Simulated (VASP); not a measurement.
**MoS2: single point with PBE+D3(BJ)**

MoS2:

```
CELL_PARAMETERS angstrom
1.54033 0.88931 5.52783
-1.54033 0.88931 5.52783
0.00000 -1.77861 5.52783
ATOMIC_POSITIONS crystal
Mo 0.99999 0.99999 0.99999
S 0.23920 0.23920 0.23920
S 0.42781 0.42781 0.42781
```

```
Program             : VASP 6.6.1
Task                : single point
Functional          : PBE
Dispersion          : D3(BJ)
Potentials or basis : VASP PAW PBE potentials, release 64 (Mo_sv, S)
Cutoff              : 520 eV
k mesh              : 12 × 12 × 12
Occupations         : gaussian, width 0.02 eV
Spin                : no spin polarisation
```

```yaml
Pressure: 10.7 GPa
Largest_force: 0.017 eV/Å
Band_gap_on_the_k_mesh: 0.30 eV (least direct gap 1.63 eV)
Dispersion_energy_per_atom: -0.504 eV
```

Forces on the atoms (eV/Å):
```
Mo   0.000  0.000  0.000
S    0.000  0.000  0.016
S    0.000  0.000 -0.017
```

Stress tensor (GPa, compression positive):
```
10.66  0.00  0.00
 0.00 10.66  0.00
 0.00  0.00 10.74
```

Levels at points of the mesh, in eV from the valence-band top:
| k point | band 10 | band 11 | band 12 | band 13 | band 14 | band 15 | band 16 | band 17 |
| --- | --- | --- | --- | --- | --- | --- | --- | --- |
| (0.00, 0.00, 0.00) | -2.73 | -2.73 | -2.05 | -0.65 | 1.50 | 1.50 | 2.22 | 2.22 |
| (0.50, 0.00, 0.00) | -4.69 | -2.77 | -2.11 | -1.76 | 1.47 | 1.68 | 2.60 | 3.44 |
| (0.50, 0.50, 0.00) | -4.37 | -3.85 | -2.53 | -1.84 | 1.33 | 1.91 | 2.71 | 3.94 |
| (0.50, 0.50, 0.50) | -3.88 | -2.60 | -2.60 | 0.00 | 1.63 | 1.63 | 1.94 | 1.94 |

It took 5 min on 1 thread of AMD EPYC 9R45 96-Core Processor (Zen 5), on a shared host, peak memory 0.39 GiB.

Caveat: the cell stands under pressure. A k mesh can miss the band edges.
